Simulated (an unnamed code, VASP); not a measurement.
**One calculation of Pd2PtSe6, two programs**

```xyz
9
Lattice="6.5775 0.0000 0.0000 -3.2887 5.6963 0.0000 0.0000 0.0000 5.0319" Properties=species:S:1:pos:R:3 pbc="T T T"
Pd    3.2887    1.8988    0.0000
Pd    0.0000    3.7975    0.0000
Pt    0.0000    0.0000    0.0000
Se   -1.0883    1.8851    1.2908
Se    2.2004    3.8112    1.2908
Se    2.1767    0.0000    1.2908
Se    1.0883    1.8851    3.7411
Se   -2.2004    3.8112    3.7411
Se    4.4008    0.0000    3.7411
```

Alike in both runs: task single point; functional r2SCAN; k mesh 6 × 6 × 8; occupations gaussian, width 0.1 eV; no spin polarisation.

|  | VASP | unnamed code |
| --- | --- | --- |
| version | VASP 6.6.1 | unnamed code |
| potentials or method | VASP PAW PBE potentials, release 64 (Pd, Pt, Se) | scalar-relativistic, plane waves, PAW |
| plane-wave cutoff (eV) | 520 | 500 |
| valence electrons in the cell | 66 | 150 |

|  | VASP | unnamed code | unnamed code less VASP |
| --- | --- | --- | --- |
| gap on the k mesh at the Fermi level (eV) | none | none | - |
| pressure (GPa) | -2.0 | -2.0 | -0.03 |
| traceless stress, the component that is largest in VASP (GPa) | 1.04 | 1.05 | +0.016 |
| rms of the force components (eV/Å) | 0.079 | 0.082 | +0.0035 |

VASP's potentials were made for PBE, not for r2SCAN. Atom by atom the forces differ by 0.004 eV/Å (rms over components). A gap of «none» marks a metal or a gap that the smearing closes. VASP's potentials hold 66 valence electrons a cell and the unnamed code's 150, so a difference there can come from the potentials and not from the codes.

Neither program's run includes spin-orbit coupling.

How long it took:

- unnamed code: 6.6 min of wall time on 1 thread of an Intel Xeon at 2.7 GHz, started by `dft run input.yaml --threads 1 --pin off --max-ram 2560MiB --backend cpu --events-out ev --progress --plain --runs-dir out`.

Each run was timed once on a host shared with other jobs, which can slow it. A run may also have computed things that aren't shown. The unnamed code was a development build.
